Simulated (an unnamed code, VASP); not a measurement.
PtSe2: VASP beside the unnamed code

```xyz
6
Lattice="3.7032 0.0000 0.0000 -1.8516 3.2070 0.0000 0.0000 0.0000 38.9733" Properties=species:S:1:pos:R:3 pbc="T T T"
Se    1.8516    1.0690   13.5740
Se    0.0000    2.1380   16.2015
Se    1.8516    1.0690   18.9719
Se    0.0000    2.1380   21.5994
Pt    0.0000    0.0000   14.8980
Pt    0.0000    0.0000   20.2753
```

Alike in both runs: functional r2SCAN; dispersion D3(BJ); k mesh 12 × 12 × 1; occupations gaussian, width 0.05 eV; no spin polarisation.

The unnamed code relaxed the structure, and its values are those at the end. VASP's run is a single point on that final structure, the one shown.

|  | VASP | unnamed code |
| --- | --- | --- |
| version | VASP 6.6.1 | unnamed code |
| potentials or method | VASP PAW PBE potentials, release 64 (Se, Pt) | plane-wave PAW, scalar-relativistic |
| plane-wave cutoff (eV) | 440 | 500 |
| valence electrons in the cell | 44 | 100 |

|  | VASP | unnamed code | unnamed code less VASP |
| --- | --- | --- | --- |
| gap on the k mesh at the Fermi level (eV) | 0.67 | 0.68 | +0.013 |
| rms of the force components (eV/Å) | 0.005 | 0.000 | -0.0050 |

VASP's potentials were made for PBE, not for r2SCAN. VASP's potentials hold 44 valence electrons a cell and the unnamed code's 100, so a difference there can come from the potentials and not from the codes. The unnamed code's warnings: dispersion damping borrowed, slab cell height set.

Neither program's run includes spin-orbit coupling.

How long it took:

|  | VASP | unnamed code |
| --- | --- | --- |
| wall time | not given | 58 s |
| run on | 1 core | 8 threads |
| processor | virtual AMD Turin | Arm Neoverse V2 |
| launch command | `mpirun -np 1 vasp_std > vasp.out` | `dft run input.yaml --threads 8 --pin off --max-ram 18432MiB --backend cpu --events-out ev --progress --plain --runs-dir out` |

Each time is that of a single run on a host shared with other jobs, which can slow it. The unnamed code's time covers its whole relaxation, of 7 steps. The unnamed code was a development build.
